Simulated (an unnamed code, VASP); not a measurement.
**Cr: VASP beside the unnamed code**

```
Cr
1.0
     0.00000    2.52977    2.52977
     2.52977    0.00000    2.52977
     2.52977    2.52977    0.00000
Cr
2
Direct
  0.12500 0.12500 0.12500
  0.87500 0.87500 0.87500
```

Alike in both runs: task relaxation of cell and atoms; functional BLYP; k mesh 11 × 11 × 11; occupations fermi-dirac, width 0.05 eV; collinear spin.

```csv
,VASP,unnamed code
version,VASP 6.6.1,unnamed code
potentials or method,"VASP PAW PBE potentials, release 64 (Cr_pv)","plane waves (420 eV) with PAW, scalar-relativistic"
plane-wave cutoff (eV),500,420
valence electrons in the cell,24,28
```

The unnamed code gave:

```
net moment per atom (μB)                                                      : 0.00
size of the moment on the site where the two differ most (μB)                 : 2.63
relaxed volume (Å³/atom)                                                      : 20.64
relaxed length of the cell vector where the two differ most in proportion (Å) : 3.880
```

**Question.** What did VASP give for the same quantities?

**Answer.** net moment per atom (μB): 0.00; size of the moment on the site where the two differ most (μB): 2.83; relaxed volume (Å³/atom): 20.45; relaxed length of the cell vector where the two differ most in proportion (Å): 3.867.

VASP's potentials were made for PBE, not for BLYP. Site moments also hang on the region over which each program counts them. VASP's potentials hold 24 valence electrons a cell and the unnamed code's 28, so a difference there can come from the potentials and not from the codes.

Noted on VASP's run: the volume moved by over 15 %.
